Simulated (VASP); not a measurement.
# CrSeS in VASP: a series of runs, part 2 of 2

VASP 6.6.1.

**3. Single point, r2SCAN**

Input file POSCAR:

```
CrSeS
1.0
    3.1546737271      0.0000000000      0.0000000000
   -1.5773368636      2.7320275884      0.0000000000
    0.0000000000      0.0000000000     29.8097977360
Cr S Se
1 1 1
Direct
    0.0000000000      0.0000000000      0.3046117972
    0.3333333333      0.6666666667      0.3508380716
    0.6666666667      0.3333333333      0.2502926069
```

Input file INCAR.step1:

```
PREC = Accurate
ENCUT = 520
ISMEAR = -1
SIGMA = 0.02
LREAL = False
LASPH = True
NELM = 60
LDIPOL = True
IDIPOL = 3
DIPOL = 0.5 0.5 0.302
NBANDS = 19
GGA = PE
ALGO = Normal
EDIFF = 1E-4
LWAVE = True
LCHARG = False
```

Input file INCAR.step2:

```
PREC = Accurate
ENCUT = 520
EDIFF = 1E-6
ISMEAR = -1
SIGMA = 0.02
LREAL = False
LASPH = True
NELM = 60
ALGO = Normal
ISIF = 2
LWAVE = False
LCHARG = False
LDIPOL = True
IDIPOL = 3
DIPOL = 0.5 0.5 0.302
METAGGA = R2SCAN
LMIXTAU = True
NBANDS = 19
ISTART = 1
```

Input file KPOINTS:

```
regular mesh
0
Gamma
  12 12 1
```

Potentials or basis: VASP PAW PBE potentials, release 64 (Cr_pv, S, Se).

Launch:

```
> cat potpaw_PBE.64/Cr_pv/POTCAR potpaw_PBE.64/S/POTCAR potpaw_PBE.64/Se/POTCAR > POTCAR
> cp INCAR.step1 INCAR
> mpirun -np 1 vasp_std > vasp.out
> cp INCAR.step2 INCAR
> mpirun -np 1 vasp_std > vasp.out
```

OUTCAR:

```text
PREC = Accurate
   ENCUT = 520
   EDIFF = 1E-6
   ISMEAR = -1
   LREAL = False
   LASPH = True
   NELM = 60
   ISIF = 2
   METAGGA = R2SCAN
   ISTART = 1

 ion  position               nearest neighbor table
   1  0.000  0.000  0.305-   2 2.28   2 2.28   2 2.28   3 2.44   3 2.44   3 2.44
   2  0.333  0.667  0.351-   1 2.28   1 2.28   1 2.28
   3  0.667  0.333  0.250-   1 2.44   1 2.44   1 2.44

  LATTYP: Found a hexagonal cell.
 ALAT       =     3.1546737271
 C/A-ratio  =     9.4494075504

  Lattice vectors:

 A1 = (   3.1546737271,   0.0000000000,   0.0000000000)
 A2 = (  -1.5773368636,   2.7320275884,   0.0000000000)
 A3 = (   0.0000000000,   0.0000000000,  29.8097977360)

Analysis of symmetry for initial positions (statically):
=====================================================================
 Subroutine PRICEL returns:
 Original cell was already a primitive cell.

 Routine SETGRP: Setting up the symmetry group for a
 hexagonal supercell.

 Subroutine GETGRP returns: Found  6 space group operations
 (whereof  6 operations were pure point group operations)
 out of a pool of 24 trial point group operations.

The static configuration has the point symmetry C_3v.

Analysis of symmetry for dynamics (positions and initial velocities):
=====================================================================
 Subroutine PRICEL returns:
 Original cell was already a primitive cell.

 Routine SETGRP: Setting up the symmetry group for a
 hexagonal supercell.

 Subroutine GETGRP returns: Found  6 space group operations
 (whereof  6 operations were pure point group operations)
 out of a pool of 24 trial point group operations.

The dynamic configuration has the point symmetry C_3v.

 Subroutine INISYM returns: Found  6 space group operations
 (whereof  6 operations are pure point group operations),
 and found     1 'primitive' translations

----------------------------------------------------------------------------------------

                                     Primitive cell

  volume of cell :     256.9204

  direct lattice vectors                    reciprocal lattice vectors
     3.154673727  0.000000000  0.000000000     0.316989992  0.183014257  0.000000000
    -1.577336864  2.732027588  0.000000000     0.000000000  0.366028515  0.000000000
     0.000000000  0.000000000 29.809797736     0.000000000  0.000000000  0.033546018

  length of vectors
     3.154673727  3.154673727 29.809797736     0.366028515  0.366028515  0.033546018

  position of ions in fractional coordinates (direct lattice)
     0.000000000  0.000000000  0.304611797
     0.333333333  0.666666667  0.350838072
     0.666666667  0.333333333  0.250292607

  ion indices of the primitive-cell ions
   primitive index   ion index
                 1           1
                 2           2
                 3           3

----------------------------------------------------------------------------------------

 KPOINTS: regular mesh

Automatic generation of k-mesh.
 Grid dimensions read from file:
 generate k-points for:   12   12    1

 Generating k-lattice:

  Cartesian coordinates                     Fractional coordinates (reciprocal lattice)
     0.026415833  0.015251188  0.000000000     0.083333333  0.000000000  0.000000000
     0.000000000  0.030502376  0.000000000     0.000000000  0.083333333  0.000000000
     0.000000000  0.000000000  0.033546018     0.000000000  0.000000000  1.000000000

  Length of vectors
     0.030502376  0.030502376  0.033546018

  Shift w.r.t. Gamma in fractional coordinates (k-lattice)
     0.000000000  0.000000000  0.000000000

 Subroutine IBZKPT returns following result:
 ===========================================

 Found     19 irreducible k-points:

 Following reciprocal coordinates:
            Coordinates               Weight
  0.000000  0.000000  0.000000      1.000000
  0.083333  0.000000  0.000000      6.000000
  0.166667  0.000000  0.000000      6.000000
  0.250000  0.000000  0.000000      6.000000
  0.333333  0.000000  0.000000      6.000000
  0.416667  0.000000  0.000000      6.000000
[... 11 lines left out ...]
  0.333333  0.250000  0.000000     12.000000
  0.333333  0.333333  0.000000      2.000000
   k-points           NKPTS =     19   k-points in BZ     NKDIM =     19   number of bands    NBANDS=     19
   number of dos      NEDOS =    301   number of ions     NIONS =      3
   total plane-waves  NPLWV = 129024
   dimension x,y,z NGX =    24 NGY =   24 NGZ =  224
   dimension x,y,z NGXF=    48 NGYF=   48 NGZF=  448
   ions per type =               1   1   1
   NGX,Y,Z   is equivalent  to a cutoff of  12.65, 12.65, 12.49 a.u.
   NGXF,Y,Z  is equivalent  to a cutoff of  25.30, 25.30, 24.98 a.u.
 SYSTEM =  unknown system
   PREC   = accura    normal or accurate (medium, high low for compatibility)
   ISTART =      1    job   : 0-new  1-cont  2-samecut
   ICHARG =      0    charge: 1-file 2-atom 10-const
   ISPIN  =      1    spin polarized calculation?
   LNONCOLLINEAR =      F non collinear calculations
   LSORBIT =      F    spin-orbit coupling
   LASPH  =      T    aspherical Exc in radial PAW
   ENCUT  =  520.0 eV  38.22 Ry    6.18 a.u.   5.87  5.87 55.43*2*pi/ulx,y,z
   NELM   =     60;   NELMIN=  2; NELMDL=  0     # of ELM steps
   EDIFF  = 0.1E-05   stopping-criterion for ELM
   LREAL  =      F    real-space projection
   EDIFFG = 0.1E-04   stopping-criterion for IOM
   NSW    =      0    number of steps for IOM
   IBRION =     -1    ionic relax: 0-MD 1-quasi-New 2-CG
   NFREE  =      0    steps in history (QN), initial steepest desc. (CG)
   ISIF   =      2    stress and relaxation
   ISYM   =      2    0-nonsym 1-usesym 2-fastsym
   POTIM  = 0.5000    time-step for ionic-motion
   TEBEG  =    0.0;   TEEND  =   0.0 temperature during run
   PSTRESS=    0.0 pullay stress
   NELECT =      24.0000    total number of electrons
   NUPDOWN=      -1.0000    fix difference up-down
   EMIN   =  10.00;   EMAX   =-10.00  energy-range for DOS
   EFERMI =   0.00;   METHOD = LEGACY
   ISMEAR =    -1;   SIGMA  =   0.02  broadening in eV -4-tet -1-fermi 0-gaus
   EFERMI_NEDOS =   21; number of points for ismear=-14 and -15
   IALGO  =     38    algorithm
   IMIX   =      4    mixing-type and parameters
     AMIX     =   0.40;   BMIX     =  1.00
     AMIX_MAG =   1.60;   BMIX_MAG =  1.00
  volume/ion in A,a.u.               =      85.64       577.93
  Fermi-wavevector in a.u.,A,eV,Ry     =   0.742812  1.403712  7.507287  0.551770
  Thomas-Fermi vector in A             =   1.837780
   LORBIT       =      0    0 simple, 1 ext, 2 COOP (PROOUT), +10 PAW based schemes
   METAGGA = R2SCAN    functional components
   LHFCALC =     F    Hartree Fock is set to
   AEXX    =    0.0000 exact exchange contribution
   IVDW    =     0    specifies the selected vdW correction
   LEPSILON=     F    determine dielectric tensor
   LRPA    =     F    only Hartree local field effects (RPA)
 non-spin polarized calculation
  energy-cutoff  :      520.00
  volume of cell :      256.92
 maximum number of plane-waves:      6960
 NGX is ok and might be reduce to    24
   NGX = 11   NGY = 11   NGZ =111

 number of electron      23.9999988 magnetization

 dipolmoment           0.000000      0.000000      0.032562 electrons x Angstroem

 Free energy of the ion-electron system (eV)
  ---------------------------------------------------
  ext. energy  EPLUGINS =         0.00000000
  ---------------------------------------------------
  free energy    TOTEN  =       -38.46848525 eV

  energy without entropy =      -38.46639080  energy(sigma->0) =      -38.46743803

 E-fermi :  -2.6305     XC(G=0):  -2.5573

 val. band max:       -2.8372625933   @ k =   0.3333   0.2500   0.0000
 cond. band min:      -2.5957455915   @ k =   0.2500   0.2500   0.0000
 fundamental gap:      0.2415170017
 Fermi energy:        -2.6304770558

 k-point     1 :       0.0000    0.0000    0.0000
  band No.  band energies     occupation
      1     -48.0426      2.00000
      2     -48.0426      2.00000
      3     -47.9907      2.00000
      4     -18.7631      2.00000
      5     -17.3978      2.00000
      6      -9.0088      2.00000
[... 395 lines left out ...]
      6      -8.4054      2.00000
[... 11 lines left out ...]
     18       4.0457      0.00000
     19       5.1581      0.00000

------------------------ aborting loop because EDIFF is reached ----------------------------------------

 vacuum level on the upper side and lower side of the slab       (xc-potential included)         0.332        -0.339

  FORCE on cell =-STRESS in cart. coord.  units (eV):
  Direction    XX          YY          ZZ          XY          YZ          ZX
  --------------------------------------------------------------------------------------
  -------------------------------------------------------------------------------------
  Total        0.0157349      0.0157349     -0.0548993     -0.0000000      0.0000000     -0.0000000
  in kB        0.0981241      0.0981241     -0.3423567     -0.0000000      0.0000000     -0.0000000
  external PRESSURE =      -0.0487028 kB  Pullay stress =       0.0000000 kB

 VOLUME and BASIS-vectors are now :
 -----------------------------------------------------------------------------
  energy-cutoff  :      520.00
  volume of cell :      256.92
      direct lattice vectors                 reciprocal lattice vectors
     3.154673727  0.000000000  0.000000000     0.316989992  0.183014257  0.000000000
    -1.577336864  2.732027588  0.000000000     0.000000000  0.366028515  0.000000000
     0.000000000  0.000000000 29.809797736     0.000000000  0.000000000  0.033546018

 POSITION                                       TOTAL-FORCE (eV/Angst)
 -----------------------------------------------------------------------------------
      0.00000      0.00000      9.08042        -0.000000      0.000000      0.020244
     -0.00000      1.82135     10.45841         0.000000      0.000000     -0.026854
      1.57734      0.91068      7.46117         0.000000     -0.000000      0.006610
 -----------------------------------------------------------------------------------
    total drift:                               -0.000002      0.000001     -0.000087

  FREE ENERGIE OF THE ION-ELECTRON SYSTEM (eV)
  ---------------------------------------------------
  free  energy   TOTEN  =       -38.4684852527 eV

  energy  without entropy=      -38.4663908004  energy(sigma->0) =      -38.46743803

 vacuum level on the upper side and lower side of the slab         2.685         2.003
```

It took 5.9 min on 1 thread of Intel Xeon Platinum 8488C (Sapphire Rapids), shared host; peak memory 0.44 GiB.

What came out:

| Property | Result |
| --- | --- |
| Free energy | -38.4685 eV |
| Largest force | 0.027 eV/Å |
| Band gap on the k mesh | zero (band 12 reaches -2.57 eV, above the bottom of band 13 at -2.60 eV) |

Forces on the atoms (eV/Å):
```
Cr   0.000  0.000  0.020
S    0.000  0.000 -0.027
Se   0.000  0.000  0.007
```

Caveat: the PAW data sets were made with another functional, which shifts forces and pressure a little; the run has no spin polarisation. With open d or f shells a metallic result of r2SCAN can be an artefact of self-interaction; +U or a hybrid may open a gap.
